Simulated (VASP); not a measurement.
# Bi2Se3 in VASP: notebook

Bi2Se3 is run at these levels: PBEsol; tasks: single point.

Program: VASP 6.6.1. These are calculated values, not measurements. Logs are shortened: lines on timing, memory, paths and dates and some standing lists are left out, and cuts for length are marked.

## 1. The cell of the first run

The typed cell holds 5 atoms: a = 9.807 Å, b = 9.852 Å, c = 9.864 Å, α = 24.37°, β = 24.21°, γ = 24.33°.

## 2. Single point, PBEsol (equal xy, yz and zx shear strains of -1 %)

INCAR

```
SYSTEM = Bi2Se3
  PREC = Accurate
  ENCUT = 520
  EDIFF = 1E-6
  ISMEAR = -1
  SIGMA = 0.03
  LREAL = .FALSE.
  LASPH = .TRUE.
  NELM = 80
  ALGO = Normal
  ISIF = 2
  LWAVE = .FALSE.
  LCHARG = .FALSE.
  GGA = PS
  NBANDS = 32
```

KPOINTS

```
regular mesh
0
G
  6 6 6
  0 0 0
```

POSCAR

```
Bi2Se3
1.0
    2.0177927434      1.1378965301      9.5289926001
   -2.1252058502      1.1586115231      9.5497075931
   -0.0357668432     -2.4396880033      9.5572898068
Bi Se
2 3
Direct
    0.4008000000      0.4008000000      0.4008000000
    0.5992000000      0.5992000000      0.5992000000
    0.0000000000      0.0000000000      0.0000000000
    0.2117000000      0.2117000000      0.2117000000
    0.7883000000      0.7883000000      0.7883000000
```

Potentials or basis: VASP PAW PBE potentials, release 64 (Bi_d, Se).

On the command line:

```bash
> cat potpaw_PBE.64/Bi_d/POTCAR potpaw_PBE.64/Se/POTCAR > POTCAR
> mpirun -np 1 vasp_std > vasp.out
```

OUTCAR:

```text
SYSTEM = Bi2Se3
   PREC = Accurate
   ENCUT = 520
   EDIFF = 1E-6
   ISMEAR = -1
   LREAL = .FALSE.
   LASPH = .TRUE.
   NELM = 80
   ISIF = 2
   GGA = PS

 ion  position               nearest neighbor table
   1  0.401  0.401  0.401-   5 2.84   5 2.85   5 2.86   3 3.06   3 3.08   3 3.09
   2  0.599  0.599  0.599-   4 2.84   4 2.85   4 2.86   3 3.06   3 3.08   3 3.09
   3  0.000  0.000  0.000-   2 3.06   1 3.06   2 3.08   1 3.08   2 3.09   1 3.09
   4  0.212  0.212  0.212-   2 2.84   2 2.85   2 2.86
   5  0.788  0.788  0.788-   1 2.84   1 2.85   1 2.86

  LATTYP: Found a triclinic cell.
 ALAT       =     4.1251689421
 B/A-ratio  =     1.0086758049
 C/A-ratio  =     2.6001880385
 COS(alpha) =     0.0010202790
 COS(beta)  =     0.3956489138
 COS(gamma) =     0.5000186555

  Lattice vectors:

 A1 = (  -2.0535595866,  -3.5775845334,   0.0282972067)
 A2 = (   2.0894390070,  -3.5982995264,   0.0075822137)
 A3 = (  -4.1787654368,  -2.4189730103,   9.5780047998)

Analysis of symmetry for initial positions (statically):
=====================================================================
 Subroutine PRICEL returns:
 Original cell was already a primitive cell.

 Routine SETGRP: Setting up the symmetry group for a
 triclinic supercell.

 Subroutine GETGRP returns: Found  2 space group operations
 (whereof  2 operations were pure point group operations)
 out of a pool of  2 trial point group operations.

The static configuration has the point symmetry S_2 .

Analysis of symmetry for dynamics (positions and initial velocities):
=====================================================================
 Subroutine PRICEL returns:
 Original cell was already a primitive cell.

 Routine SETGRP: Setting up the symmetry group for a
 triclinic supercell.

 Subroutine GETGRP returns: Found  2 space group operations
 (whereof  2 operations were pure point group operations)
 out of a pool of  2 trial point group operations.

The dynamic configuration has the point symmetry S_2 .

 Subroutine INISYM returns: Found  2 space group operations
 (whereof  2 operations are pure point group operations),
 and found     1 'primitive' translations

[... 94 lines left out ...]
   ISPIN  =      1    spin polarized calculation?
   LNONCOLLINEAR =      F non collinear calculations
   LSORBIT =      F    spin-orbit coupling
   LASPH  =      T    aspherical Exc in radial PAW
   ENCUT  =  520.0 eV  38.22 Ry    6.18 a.u.  18.23 18.32 18.34*2*pi/ulx,y,z
   NELM   =     80;   NELMIN=  2; NELMDL= -5     # of ELM steps
   EDIFF  = 0.1E-05   stopping-criterion for ELM
   LREAL  =      F    real-space projection
   EDIFFG = 0.1E-04   stopping-criterion for IOM
   NSW    =      0    number of steps for IOM
   IBRION =     -1    ionic relax: 0-MD 1-quasi-New 2-CG
   NFREE  =      0    steps in history (QN), initial steepest desc. (CG)
   ISIF   =      2    stress and relaxation
   ISYM   =      2    0-nonsym 1-usesym 2-fastsym
   POTIM  = 0.5000    time-step for ionic-motion
   TEBEG  =    0.0;   TEEND  =   0.0 temperature during run
   PSTRESS=    0.0 pullay stress
   NELECT =      48.0000    total number of electrons
   NUPDOWN=      -1.0000    fix difference up-down
   EMIN   =  10.00;   EMAX   =-10.00  energy-range for DOS
   EFERMI =   0.00;   METHOD = LEGACY
   ISMEAR =    -1;   SIGMA  =   0.03  broadening in eV -4-tet -1-fermi 0-gaus
   EFERMI_NEDOS =   21; number of points for ismear=-14 and -15
   IALGO  =     38    algorithm
   IMIX   =      4    mixing-type and parameters
     AMIX     =   0.40;   BMIX     =  1.00
     AMIX_MAG =   1.60;   BMIX_MAG =  1.00
  volume/ion in A,a.u.               =      28.38       191.49
  Fermi-wavevector in a.u.,A,eV,Ry     =   1.140729  2.155665 17.704748  1.301262
  Thomas-Fermi vector in A             =   2.277430
   LORBIT       =      0    0 simple, 1 ext, 2 COOP (PROOUT), +10 PAW based schemes
   GGA     = PS    functional components
   LHFCALC =     F    Hartree Fock is set to
   AEXX    =    0.0000 exact exchange contribution
   IVDW    =     0    specifies the selected vdW correction
   LEPSILON=     F    determine dielectric tensor
   LRPA    =     F    only Hartree local field effects (RPA)
 non-spin polarized calculation
  energy-cutoff  :      520.00
  volume of cell :      141.88
 maximum number of plane-waves:      3852
 NGX is ok and might be reduce to    80

 number of electron      47.9999997 magnetization

 Free energy of the ion-electron system (eV)
  ---------------------------------------------------
  ext. energy  EPLUGINS =         0.00000000
  ---------------------------------------------------
  free energy    TOTEN  =       -22.04538191 eV

  energy without entropy =      -22.04521258  energy(sigma->0) =      -22.04529725

 E-fermi :   4.8922     XC(G=0):  -9.6818

 val. band max:        4.8224915298   @ k =   0.0000   0.0000   0.0000
 cond. band min:       4.9620028761   @ k =   0.0000   0.0000   0.0000
 fundamental gap:      0.1395113463
 Fermi energy:         4.8922460954

 k-point     1 :       0.0000    0.0000    0.0000
  band No.  band energies     occupation
      1     -18.2062      2.00000
      2     -18.2044      2.00000
      3     -18.2043      2.00000
      4     -18.2028      2.00000
      5     -18.1943      2.00000
      6     -18.1919      2.00000
[... 829 lines left out ...]
     31       9.7495      0.00000
     32      10.6356      0.00000

 [... further k-points ...]

------------------------ aborting loop because EDIFF is reached ----------------------------------------

  FORCE on cell =-STRESS in cart. coord.  units (eV):
  Direction    XX          YY          ZZ          XY          YZ          ZX
  --------------------------------------------------------------------------------------
  -------------------------------------------------------------------------------------
  Total       -0.5292683     -0.0082868     -0.2291567      0.0849494      0.5195705      0.2548355
  in kB       -5.9767904     -0.0935790     -2.5877642      0.9592961      5.8672771      2.8777430
  external PRESSURE =      -2.8860445 kB  Pullay stress =       0.0000000 kB

 VOLUME and BASIS-vectors are now :
 -----------------------------------------------------------------------------
  energy-cutoff  :      520.00
  volume of cell :      141.88
      direct lattice vectors                 reciprocal lattice vectors
     2.017792743  1.137896530  9.528992600     0.242259005  0.140751127  0.036836141
    -2.125205850  1.158611523  9.549707593    -0.240507392  0.138325166  0.034410179
    -0.035766843 -2.439688003  9.557289807    -0.001225138 -0.278549818  0.033522216

 POSITION                                       TOTAL-FORCE (eV/Angst)
 -----------------------------------------------------------------------------------
     -0.05739     -0.05739     11.47730        -0.017352     -0.034183     -0.190559
     -0.08579     -0.08579     17.15869         0.017352      0.034183      0.190559
      0.00000      0.00000      0.00000        -0.000000      0.000000     -0.000000
     -0.03031     -0.03031      6.06224        -0.040345     -0.081243     -0.097943
     -0.11287     -0.11287     22.57375         0.040345      0.081243      0.097943
 -----------------------------------------------------------------------------------
    total drift:                                0.000000      0.000000     -0.000000

  FREE ENERGIE OF THE ION-ELECTRON SYSTEM (eV)
  ---------------------------------------------------
  free  energy   TOTEN  =       -22.0453819131 eV

  energy  without entropy=      -22.0452125830  energy(sigma->0) =      -22.04529725
```

It took 24 min on 1 thread of Intel Xeon 6975P-C (Granite Rapids), shared host; peak memory 1.2 GiB.

Results:

| Property | Result |
| --- | --- |
| Free energy | -22.0454 eV |
| Pressure | -0.3 GPa |
| Largest force | 0.194 eV/Å |
| Band gap on the k mesh | 0.14 eV |

Forces on the atoms (eV/Å):
```
Bi  -0.017 -0.034 -0.191
Bi   0.017  0.034  0.191
Se   0.000  0.000  0.000
Se  -0.040 -0.081 -0.098
Se   0.040  0.081  0.098
```

Stress tensor (GPa, compression positive):
```
-0.60  0.10  0.29
 0.10 -0.01  0.59
 0.29  0.59 -0.26
```

Caveat: the cell differs from its parent crystal (equal xy, yz and zx shear strains of -1 %); the PAW data sets were made with another functional, which shifts forces and pressure a little; spin-orbit coupling is left out, which moves the levels of the heavy elements. A k mesh can miss the band edges.

## 3. Single point, PBEsol

INCAR, as its differences from that of step 2:

```diff
@@ -8,3 +8,3 @@
   LASPH = .TRUE.
-  NELM = 80
+  NELM = 60
   ALGO = Normal
```

KPOINTS

```
Automatic mesh
0
G
  6 6 6
  0 0 0
```

POSCAR, as its differences from that of step 2:

```diff
@@ -2,5 +2,5 @@
 1.0
-    2.0177927434      1.1378965301      9.5289926001
-   -2.1252058502      1.1586115231      9.5497075931
-   -0.0357668432     -2.4396880033      9.5572898068
+    2.0714992968      1.1959806766      9.5453300000
+   -2.0714992968      1.1959806766      9.5453300000
+    0.0000000000     -2.3919613533      9.5453300000
 Bi Se
```

Potentials or basis: VASP PAW PBE potentials, release 64 (Bi_d, Se).

On the command line:

```bash
> cat potpaw_PBE.64/Bi_d/POTCAR potpaw_PBE.64/Se/POTCAR > POTCAR
> mpirun -np 1 vasp_std > vasp.out
```

OUTCAR:

```text
SYSTEM = Bi2Se3
   PREC = Accurate
   ENCUT = 520
   EDIFF = 1E-6
   ISMEAR = -1
   LREAL = .FALSE.
   LASPH = .TRUE.
   NELM = 60
   ISIF = 2
   GGA = PS

 ion  position               nearest neighbor table
   1  0.401  0.401  0.401-   5 2.85   5 2.85   5 2.85   3 3.07   3 3.07   3 3.07
   2  0.599  0.599  0.599-   4 2.85   4 2.85   4 2.85   3 3.07   3 3.07   3 3.07
   3  0.000  0.000  0.000-   2 3.07   1 3.07   2 3.07   2 3.07   1 3.07   1 3.07
   4  0.212  0.212  0.212-   2 2.85   2 2.85   2 2.85
[... 1045 lines left out ...]
  --------------------------------------------------------------------------------------
  -------------------------------------------------------------------------------------
  Total       -0.2776891     -0.2776891     -0.2381421      0.0000000      0.0000000     -0.0000000
  in kB       -3.1355824     -3.1355824     -2.6890296      0.0000000      0.0000000     -0.0000000
  external PRESSURE =      -2.9867315 kB  Pullay stress =       0.0000000 kB

 VOLUME and BASIS-vectors are now :
 -----------------------------------------------------------------------------
  energy-cutoff  :      520.00
  volume of cell :      141.89
      direct lattice vectors                 reciprocal lattice vectors
     2.071499297  1.195980677  9.545330000     0.241371069  0.139355652  0.034921091
    -2.071499297  1.195980677  9.545330000    -0.241371069  0.139355652  0.034921091
     0.000000000 -2.391961353  9.545330000     0.000000000 -0.278711303  0.034921091

 POSITION                                       TOTAL-FORCE (eV/Angst)
 -----------------------------------------------------------------------------------
      0.00000     -0.00000     11.47730         0.000000      0.000000     -0.191387
      0.00000     -0.00000     17.15869         0.000000     -0.000000      0.191387
      0.00000      0.00000      0.00000         0.000000      0.000000      0.000000
      0.00000     -0.00000      6.06224         0.000000      0.000000     -0.097050
      0.00000     -0.00000     22.57375         0.000000     -0.000000      0.097050
 -----------------------------------------------------------------------------------
    total drift:                                0.000000      0.000000     -0.000000

  FREE ENERGIE OF THE ION-ELECTRON SYSTEM (eV)
  ---------------------------------------------------
  free  energy   TOTEN  =       -22.0496707482 eV

  energy  without entropy=      -22.0495050513  energy(sigma->0) =      -22.04958790
```

stdout:

```text
POSCAR found type information on POSCAR BiSe
 POSCAR found :  2 types and       5 ions
 scaLAPACK will be used
 -----------------------------------------------------------------------------
|                                                                             |
|                                                                             |
|     You enforced a specific xc type in the INCAR file but a different       |
|     I HOPE YOU KNOW WHAT YOU ARE DOING!                                     |
|                                                                             |
 -----------------------------------------------------------------------------

 LDA part: xc-table for (Slater+PW92), standard interpolation
 POSCAR, INCAR and KPOINTS ok, starting setup
 FFT: planning ... GRIDC
 FFT: planning ... GRID_SOFT
 FFT: planning ... GRID
 WAVECAR not read
 entering main loop
```

It took 10 min on 1 thread of Intel Xeon Platinum 8259CL at 2.50GHz (Skylake/Cascade Lake), shared host; peak memory 0.94 GiB.

Results:

* Free energy: -22.0497 eV
* Pressure: -0.3 GPa
* Largest force: 0.191 eV/Å
* Band gap on the k mesh: 0.14 eV

Forces on the atoms (eV/Å):
```
Bi   0.000  0.000 -0.191
Bi   0.000  0.000  0.191
Se   0.000  0.000  0.000
Se   0.000  0.000 -0.097
Se   0.000  0.000  0.097
```

Levels at points of the mesh, in eV from the valence-band top:
```
           k point  band 21  band 22  band 23  band 24  band 25  band 26  band 27  band 28
(0.00, 0.00, 0.00)    -1.87    -1.20    -1.20     0.00     0.14     1.36     1.36     2.08
(0.50, 0.00, 0.00)    -3.02    -2.17    -1.22    -0.56     0.78     1.90     2.90     3.13
(0.50, 0.50, 0.00)    -1.91    -1.90    -1.63    -1.01     1.29     1.91     2.58     2.95
(0.50, 0.50, 0.50)    -1.58    -1.37    -1.37    -0.47     0.58     1.68     1.68     2.01
```

Caveat: the PAW data sets were made with another functional, which shifts forces and pressure a little; spin-orbit coupling is left out, which moves the levels of the heavy elements.

## 4. Single point, PBEsol (equal xx and yy strain of -2 %)

INCAR

```
SYSTEM = Bi2Se3
ALGO     = Normal         ! electronic algorithm
EDIFF    = 1E-7           ! SCF threshold, eV
ENCUT    = 520            ! plane-wave cutoff, eV
GGA      = PS             ! functional
ISIF     = 2              ! what is computed and relaxed
ISMEAR   = -1             ! smearing method
LASPH    = .TRUE.         ! aspherical terms in the spheres
LCHARG   = .FALSE.        ! write CHGCAR
LREAL    = .FALSE.        ! projectors in reciprocal space
LWAVE    = .FALSE.        ! write WAVECAR
NBANDS   = 32             ! bands
NELM     = 100            ! most SCF steps
PREC     = Accurate       ! precision mode
SIGMA    = 0.03           ! smearing width, eV
```

KPOINTS

```
k-points
0
G
  6 6 6
  0 0 0
```

POSCAR, as its differences from that of step 3:

```diff
@@ -2,5 +2,5 @@
 1.0
-    2.0714992968      1.1959806766      9.5453300000
-   -2.0714992968      1.1959806766      9.5453300000
-    0.0000000000     -2.3919613533      9.5453300000
+    2.0300693109      1.1720610631      9.5453300000
+   -2.0300693109      1.1720610631      9.5453300000
+    0.0000000000     -2.3441221262      9.5453300000
 Bi Se
```

On the command line:

```bash
> cat potpaw_PBE.64/Bi_d/POTCAR potpaw_PBE.64/Se/POTCAR > POTCAR
> mpirun -np 1 vasp_std > vasp.out
```

It took 15 min on 1 thread of Oxide Virtual Turin-like, shared host; peak memory 0.9 GiB.

Results (log left out):

- Free energy: -22.0071 eV
- Pressure: 2.5 GPa
- Largest force: 0.386 eV/Å
- Band gap on the k mesh: 0.17 eV

Forces on the atoms (eV/Å):
```
Bi   0.000  0.000 -0.346
Bi   0.000  0.000  0.346
Se   0.000  0.000  0.000
Se   0.000  0.000 -0.386
Se   0.000  0.000  0.386
```

Stress tensor (GPa, compression positive):
```
2.76 0.00 0.00
0.00 2.76 0.00
0.00 0.00 1.94
```

Levels at points of the mesh, in eV from the valence-band top:
| k point | band 22 | band 23 | band 24 | band 25 | band 26 | band 27 |
| --- | --- | --- | --- | --- | --- | --- |
| (0.00, 0.00, 0.00) | -1.29 | -1.29 | 0.00 | 0.17 | 1.37 | 1.37 |
| (0.50, 0.00, 0.00) | -2.42 | -1.37 | -0.65 | 0.70 | 1.84 | 2.81 |
| (0.50, 0.50, 0.00) | -2.06 | -1.78 | -1.21 | 1.13 | 1.78 | 2.55 |
| (0.50, 0.50, 0.50) | -1.46 | -1.46 | -0.52 | 0.58 | 1.68 | 1.68 |

Caveat: the cell differs from its parent crystal (equal xx and yy strain of -2 %); the PAW data sets were made with another functional, which shifts forces and pressure a little; spin-orbit coupling is left out, which moves the levels of the heavy elements. A k mesh can miss the band edges.

## 5. Single point, PBEsol (equal xx and yy strain of +1 %)

INCAR

```
  PREC = Accurate
  ENCUT = 520
  EDIFF = 1E-7
  ISMEAR = -1
  SIGMA = 0.03
  LREAL = F
  LASPH = T
  NELM = 100
  ALGO = Normal
  ISIF = 2
  LWAVE = F
  LCHARG = T
  GGA = PS
  LELF = T
  LVHAR = T
  NBANDS = 32
```

KPOINTS

```
regular mesh
0
Gamma
  6 6 6
```

POSCAR, as its differences from that of step 4:

```diff
@@ -2,5 +2,5 @@
 1.0
-    2.0300693109      1.1720610631      9.5453300000
-   -2.0300693109      1.1720610631      9.5453300000
-    0.0000000000     -2.3441221262      9.5453300000
+    2.0922142898      1.2079404834      9.5453300000
+   -2.0922142898      1.2079404834      9.5453300000
+    0.0000000000     -2.4158809668      9.5453300000
 Bi Se
```

On the command line:

```bash
> cat potpaw_PBE.64/Bi_d/POTCAR potpaw_PBE.64/Se/POTCAR > POTCAR
> mpirun -np 1 vasp_std > vasp.out
```

Wall time 16 min (1 thread of Oxide Virtual Turin-like, shared host); peak memory 0.9 GiB.

It converged, with:

- Free energy: -22.0327 eV
- Pressure: -1.5 GPa
- Largest force: 0.123 eV/Å
- Band gap on the k mesh: 0.13 eV

Forces in eV/Å, atoms in the order of the input:
```
Bi   0.000  0.000 -0.123
Bi   0.000  0.000  0.123
Se   0.000  0.000  0.000
Se   0.000  0.000  0.030
Se   0.000  0.000 -0.030
```

Stress tensor (GPa, compression positive):
```
-1.65  0.00  0.00
 0.00 -1.65  0.00
 0.00  0.00 -1.19
```

Levels at points of the mesh, in eV from the valence-band top:
| k point | band 22 | band 23 | band 24 | band 25 | band 26 | band 27 |
| --- | --- | --- | --- | --- | --- | --- |
| (0.00, 0.00, 0.00) | -1.15 | -1.15 | 0.00 | 0.13 | 1.36 | 1.36 |
| (0.50, 0.00, 0.00) | -2.05 | -1.15 | -0.52 | 0.80 | 1.92 | 2.94 |
| (0.50, 0.50, 0.00) | -1.82 | -1.56 | -0.91 | 1.35 | 1.96 | 2.59 |
| (0.50, 0.50, 0.50) | -1.32 | -1.32 | -0.44 | 0.58 | 1.67 | 1.67 |

Caveat: the cell differs from its parent crystal (equal xx and yy strain of +1 %); the PAW data sets were made with another functional, which shifts forces and pressure a little; spin-orbit coupling is left out, which moves the levels of the heavy elements. A k mesh can miss the band edges.

## 6. Summary

| cell | gap on the mesh (eV) | pressure (GPa) | largest force (eV/Å) |
| --- | --- | --- | --- |
| a = 9.807, b = 9.852, c = 9.864 Å, angles 24.4, 24.2, 24.3°, 5 atoms | 0.14 | -0.3 | 0.19 |
| a = 9.840 Å, angles 24.3°, 5 atoms | 0.14 | -0.3 | 0.19 |
| a = 9.829 Å, angles 23.8°, 5 atoms | 0.17 | 2.5 | 0.39 |
| a = 9.846 Å, angles 24.5°, 5 atoms | 0.13 | -1.5 | 0.12 |

Alike in all rows: task single point; level PBEsol; potentials or basis VASP PAW PBE potentials, release 64 (Bi_d, Se); no spin polarisation; k mesh 6 × 6 × 6; cutoff (eV) 520; smearing fermi-dirac 0.03 eV.

Caveats: the PAW data sets were made with another functional, which shifts forces and pressure a little; spin-orbit coupling is left out, which moves the levels of the heavy elements.

Absolute energies hang on the potentials; compare differences alone.
